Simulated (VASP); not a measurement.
# Ge (P-1) in VASP: notebook

Runs on Ge. Level: PBEsol+D3(BJ). Tasks: single point.

All numbers are computed with VASP 6.6.1; they aren't measurements. Logs are shortened: lines on timing, memory, paths and dates and some standing lists are left out, and cuts for length are marked.

### Step 1. The cell of the first run

The typed cell holds 2 atoms: a = 2.991 Å, b = 2.991 Å, c = 4.728 Å, α = 90.00°, β = 90.00°, γ = 120.33°.

### Step 2. Single point, PBEsol+D3(BJ) (atom 1 (Ge) moved by (+0.450, -0.450) A along [1 1 0] and z)

Input file INCAR:

```
SYSTEM = Ge
PREC = Accurate
ENCUT = 520
EDIFF = 1E-6
ISMEAR = 0
SIGMA = 0.15
LREAL = .False.
LASPH = .True.
NELM = 100
ALGO = Normal
ISIF = 2
LWAVE = .False.
LCHARG = .False.
GGA = PS
IVDW = 12
NBANDS = 21
```

Input file KPOINTS:

```
Automatic mesh
0
Gamma
  18 18 10
  0 0 0
```

Input file POSCAR:

```
Ge
1.0
    1.4880529250     -2.5946896100      0.0000000000
    1.4880529250      2.5946896100      0.0000000000
    0.0000000000      0.0000000000      4.7275957900
Ge
2
Direct
    0.7121537847      0.5016813862      0.1548141973
    0.3334466300      0.6665533700      0.7500000000
```

Potentials or basis: VASP PAW PBE potentials, release 64 (Ge_d).

The run is started by

```
$ cat potpaw_PBE.64/Ge_d/POTCAR > POTCAR
$ mpirun -np 1 vasp_std > vasp.out
```

OUTCAR:

```text
SYSTEM = Ge
   PREC = Accurate
   ENCUT = 520
   EDIFF = 1E-6
   ISMEAR = 0
   LREAL = .False.
   LASPH = .True.
   NELM = 100
   ISIF = 2
   GGA = PS
   IVDW = 12
 IVDW          = 12

 ion  position               nearest neighbor table
   1  0.712  0.502  0.155-   2 2.40   2 2.54   2 2.89
   2  0.333  0.667  0.750-   1 2.40   1 2.54   1 2.89

  LATTYP: Found a base centered orthorhombic cell.
 ALAT       =     2.9761058500
 B/A-ratio  =     1.7436809984
 C/A-ratio  =     1.5885173540

  Lattice vectors:

 A1 = (   1.4880529250,  -2.5946896100,   0.0000000000)
 A2 = (   1.4880529250,   2.5946896100,   0.0000000000)
 A3 = (   0.0000000000,   0.0000000000,   4.7275957900)

Analysis of symmetry for initial positions (statically):
=====================================================================
 Subroutine PRICEL returns:
 Original cell was already a primitive cell.

 Routine SETGRP: Setting up the symmetry group for a
 base centered orthorhombic supercell.

 Subroutine GETGRP returns: Found  2 space group operations
 (whereof  1 operations were pure point group operations)
 out of a pool of  8 trial point group operations.

The static configuration has the point symmetry C_1 .
 The point group associated with its full space group is S_2 .

Analysis of symmetry for dynamics (positions and initial velocities):
=====================================================================
 Subroutine PRICEL returns:
 Original cell was already a primitive cell.

 Routine SETGRP: Setting up the symmetry group for a
 base centered orthorhombic supercell.

 Subroutine GETGRP returns: Found  2 space group operations
 (whereof  1 operations were pure point group operations)
 out of a pool of  8 trial point group operations.

The dynamic configuration has the point symmetry C_1 .
 The point group associated with its full space group is S_2 .

 Subroutine INISYM returns: Found  2 space group operations
 (whereof  1 operations are pure point group operations),
 and found     1 'primitive' translations

----------------------------------------------------------------------------------------

                                     Primitive cell

  volume of cell :      36.5068

  direct lattice vectors                    reciprocal lattice vectors
     1.488052925 -2.594689610  0.000000000     0.336009554 -0.192701277  0.000000000
     1.488052925  2.594689610  0.000000000     0.336009554  0.192701277  0.000000000
     0.000000000  0.000000000  4.727595790     0.000000000  0.000000000  0.211524006

  length of vectors
[... 80 lines left out ...]
   ENCUT  =  520.0 eV  38.22 Ry    6.18 a.u.   5.56  5.56  8.79*2*pi/ulx,y,z
   NELM   =    100;   NELMIN=  2; NELMDL= -5     # of ELM steps
   EDIFF  = 0.1E-05   stopping-criterion for ELM
   LREAL  =      F    real-space projection
   EDIFFG = 0.1E-04   stopping-criterion for IOM
   NSW    =      0    number of steps for IOM
   IBRION =     -1    ionic relax: 0-MD 1-quasi-New 2-CG
   NFREE  =      0    steps in history (QN), initial steepest desc. (CG)
   ISIF   =      2    stress and relaxation
   ISYM   =      2    0-nonsym 1-usesym 2-fastsym
   POTIM  = 0.5000    time-step for ionic-motion
   TEBEG  =    0.0;   TEEND  =   0.0 temperature during run
   PSTRESS=    0.0 pullay stress
   NELECT =      28.0000    total number of electrons
   NUPDOWN=      -1.0000    fix difference up-down
   EMIN   =  10.00;   EMAX   =-10.00  energy-range for DOS
   EFERMI =   0.00;   METHOD = LEGACY
   ISMEAR =     0;   SIGMA  =   0.15  broadening in eV -4-tet -1-fermi 0-gaus
   EFERMI_NEDOS =   21; number of points for ismear=-14 and -15
   IALGO  =     38    algorithm
   IMIX   =      4    mixing-type and parameters
     AMIX     =   0.40;   BMIX     =  1.00
     AMIX_MAG =   1.60;   BMIX_MAG =  1.00
  volume/ion in A,a.u.               =      18.25       123.18
  Fermi-wavevector in a.u.,A,eV,Ry     =   1.498544  2.831837 30.553703  2.245634
  Thomas-Fermi vector in A             =   2.610289
   LORBIT       =      0    0 simple, 1 ext, 2 COOP (PROOUT), +10 PAW based schemes
   GGA     = PS    functional components
   LHFCALC =     F    Hartree Fock is set to
   AEXX    =    0.0000 exact exchange contribution
   IVDW    =    12    specifies the selected vdW correction
   LEPSILON=     F    determine dielectric tensor
   LRPA    =     F    only Hartree local field effects (RPA)
 non-spin polarized calculation
 Gauss-broadening in eV      SIGMA  =   0.15
  energy-cutoff  :      520.00
  volume of cell :       36.51
 maximum number of plane-waves:      1014
   NGX = 11   NGY = 11   NGZ = 17

 number of electron      28.0000011 magnetization

 Free energy of the ion-electron system (eV)
  ---------------------------------------------------
  ext. energy  EPLUGINS =         0.00000000
  ---------------------------------------------------
  free energy    TOTEN  =        -8.91442374 eV

  energy without entropy =       -8.90418774  energy(sigma->0) =       -8.90930574

 E-fermi :   6.8930     XC(G=0): -11.5131

 val. band max:        6.8909269051   @ k =   0.2778   0.3889  -0.1000
 cond. band min:       6.8931014642   @ k =  -0.2778   0.2778   0.3000
 fundamental gap:      0.0021745591
 Fermi energy:         6.8930352987

 k-point     1 :       0.0000    0.0000    0.0000
  band No.  band energies     occupation
      1     -17.8676      2.00000
      2     -17.8166      2.00000
      3     -17.8112      2.00000
      4     -17.7787      2.00000
      5     -17.7371      2.00000
      6     -17.7138      2.00000
[... 565 lines left out ...]
     20      18.8821      0.00000
     21      20.3592      0.00000

 [... further k-points ...]

------------------------ aborting loop because EDIFF is reached ----------------------------------------

 Edisp (eV)   -0.67700

 E8    (eV) :    -0.4522

  FORCE on cell =-STRESS in cart. coord.  units (eV):
  Direction    XX          YY          ZZ          XY          YZ          ZX
  --------------------------------------------------------------------------------------
  -------------------------------------------------------------------------------------
  Total       0.19993     1.54510     2.42684    -0.79657    -1.09223    -0.16399
  in kB       8.77425    67.81003   106.50691   -34.95900   -47.93493    -7.19719
  external pressure =       61.03 kB  Pullay stress =        0.00 kB

 VOLUME and BASIS-vectors are now :
 -----------------------------------------------------------------------------
  energy-cutoff  :      520.00
  volume of cell :       36.51
      direct lattice vectors                 reciprocal lattice vectors
     1.488052925 -2.594689610  0.000000000     0.336009554 -0.192701277  0.000000000
     1.488052925  2.594689610  0.000000000     0.336009554  0.192701277  0.000000000
     0.000000000  0.000000000  4.727595790     0.000000000  0.000000000  0.211524006

 POSITION                                       TOTAL-FORCE (eV/Angst)
 -----------------------------------------------------------------------------------
      1.80625     -0.54611      0.73190        -0.068688     -0.409436      2.200964
      1.48805      0.86431      3.54570         0.068688      0.409436     -2.200964
 -----------------------------------------------------------------------------------
    total drift:                               -0.000063      0.000034      0.000149

  FREE ENERGIE OF THE ION-ELECTRON SYSTEM (eV)
  ---------------------------------------------------
  free  energy   TOTEN  =        -9.5914228347 eV

  energy  without entropy=       -9.5811868371  energy(sigma->0) =       -9.58630484
```

Wall time 16 min (1 thread of Intel Xeon 8259CL, shared host); peak memory 0.97 GiB.

Results:

```
Free energy                : -9.5914 eV
Pressure                   : 6.1 GPa
Largest force              : 2.240 eV/Å
Band gap on the k mesh     : zero (bands 14 and 15 overlap by 8.39 eV)
Dispersion energy per atom : -0.339 eV
```

Forces on the atoms (eV/Å):
```
Ge  -0.069 -0.409  2.201
Ge   0.069  0.409 -2.201
```

Levels at points of the mesh, in eV from the Fermi level:
| k point | band 10 | band 11 | band 12 | band 13 | band 14 | band 15 | band 16 | band 17 | band 18 | band 19 |
| --- | --- | --- | --- | --- | --- | --- | --- | --- | --- | --- |
| (0.00, 0.00, 0.00) | -24.42 | -14.05 | -7.28 | -5.10 | 5.25 | 7.20 | 7.45 | 9.62 | 10.58 | 11.57 |
| (0.50, 0.00, 0.00) | -24.46 | -8.95 | -7.82 | -2.13 | -1.56 | 0.15 | 1.64 | 2.38 | 4.46 | 9.26 |
| (0.00, 0.50, 0.00) | -24.42 | -9.65 | -6.72 | -2.69 | -1.42 | -0.59 | 1.74 | 3.34 | 5.55 | 7.74 |
| (0.50, 0.50, 0.00) | -24.49 | -8.56 | -8.40 | -1.98 | -1.73 | 0.69 | 0.92 | 2.32 | 5.12 | 8.81 |
| (0.00, 0.00, 0.50) | -24.44 | -13.48 | -10.17 | 0.83 | 3.68 | 5.79 | 7.46 | 7.65 | 8.85 | 10.96 |
| (0.50, 0.00, 0.50) | -24.45 | -8.40 | -7.28 | -4.85 | -3.95 | 2.65 | 3.92 | 5.43 | 7.04 | 7.87 |
| (0.00, 0.50, 0.50) | -24.44 | -9.13 | -6.24 | -5.43 | -3.19 | 2.30 | 4.14 | 4.99 | 5.98 | 8.62 |
| (0.50, 0.50, 0.50) | -24.47 | -8.00 | -7.84 | -4.59 | -4.34 | 2.74 | 4.37 | 5.77 | 6.52 | 7.80 |

Caveat: the cell differs from its parent crystal (atom 1 (Ge) moved by (+0.450, -0.450) A along [1 1 0] and z); the stress differs along the axes, from 1 to 11 GPa; the PAW data sets were made with another functional, which shifts forces and pressure a little.

### Step 3. Single point, PBEsol+D3(BJ) (atom 1 (Ge) moved by (+0.450, -0.225) A along [1 1 0] and z)

Input file INCAR:

```
SYSTEM = Ge
PREC = Accurate
ENCUT = 520
EDIFF = 1E-7
ISMEAR = 0
SIGMA = 0.15
LREAL = .FALSE.
LASPH = .TRUE.
NELM = 80
ALGO = Normal
ISIF = 2
LWAVE = .FALSE.
LCHARG = .TRUE.
GGA = PS
IVDW = 12
LELF = .TRUE.
LVHAR = .TRUE.
NBANDS = 21
```

Input file KPOINTS:

```
Automatic mesh
0
G
  18 18 10
  0 0 0
```

POSCAR: that of step 2 with these lines changed.

```diff
@@ -8,3 +8,3 @@
 Direct
-    0.7121537847      0.5016813862      0.1548141973
+    0.7121537847      0.5016813862      0.2024070987
     0.3334466300      0.6665533700      0.7500000000
```

Potentials or basis: VASP PAW PBE potentials, release 64 (Ge_d).

The run is started by

```
$ cat potpaw_PBE.64/Ge_d/POTCAR > POTCAR
$ mpirun -np 1 vasp_std > vasp.out
```

Run time: 21 min. Hardware: 1 thread of Intel Xeon 8259CL, shared host; peak memory 0.97 GiB.

It converged, with:

| Quantity | Value |
| --- | --- |
| Free energy | -9.9102 eV |
| Pressure | -0.3 GPa |
| Largest force | 0.801 eV/Å |
| Band gap on the k mesh | zero (bands 14 and 15 overlap by 9.08 eV) |
| Dispersion energy per atom | -0.339 eV |

Forces in eV/Å, atoms in the order of the input:
```
Ge  -0.026 -0.089  0.796
Ge   0.026  0.089 -0.796
```

Stress tensor (GPa, compression positive):
```
-2.56 -1.44 -0.24
-1.44 -0.34 -1.85
-0.24 -1.85  1.87
```

Levels at points of the mesh, in eV from the Fermi level:
| k point | band 10 | band 11 | band 12 | band 13 | band 14 | band 15 | band 16 | band 17 | band 18 | band 19 |
| --- | --- | --- | --- | --- | --- | --- | --- | --- | --- | --- |
| (0.00, 0.00, 0.00) | -24.51 | -13.64 | -7.49 | -5.53 | 5.73 | 7.43 | 7.66 | 9.66 | 10.36 | 11.18 |
| (0.50, 0.00, 0.00) | -24.53 | -8.57 | -7.52 | -2.18 | -1.55 | -0.51 | 1.15 | 2.68 | 4.63 | 9.09 |
| (0.00, 0.50, 0.00) | -24.51 | -9.20 | -6.46 | -2.84 | -1.74 | -0.99 | 2.15 | 3.00 | 5.88 | 7.50 |
| (0.50, 0.50, 0.00) | -24.55 | -8.23 | -8.04 | -2.00 | -1.71 | 0.05 | 0.33 | 2.64 | 5.28 | 8.63 |
| (0.00, 0.00, 0.50) | -24.54 | -12.63 | -10.99 | 1.16 | 2.63 | 6.68 | 7.76 | 7.86 | 8.22 | 11.68 |
| (0.50, 0.00, 0.50) | -24.51 | -7.66 | -6.85 | -5.30 | -4.61 | 3.22 | 3.89 | 5.45 | 6.29 | 7.91 |
| (0.00, 0.50, 0.50) | -24.53 | -8.27 | -6.66 | -5.17 | -3.89 | 3.13 | 4.40 | 4.57 | 5.45 | 8.31 |
| (0.50, 0.50, 0.50) | -24.52 | -7.37 | -7.22 | -5.15 | -4.96 | 3.40 | 4.25 | 5.53 | 5.91 | 8.02 |

Caveat: the cell differs from its parent crystal (atom 1 (Ge) moved by (+0.450, -0.225) A along [1 1 0] and z); the PAW data sets were made with another functional, which shifts forces and pressure a little.
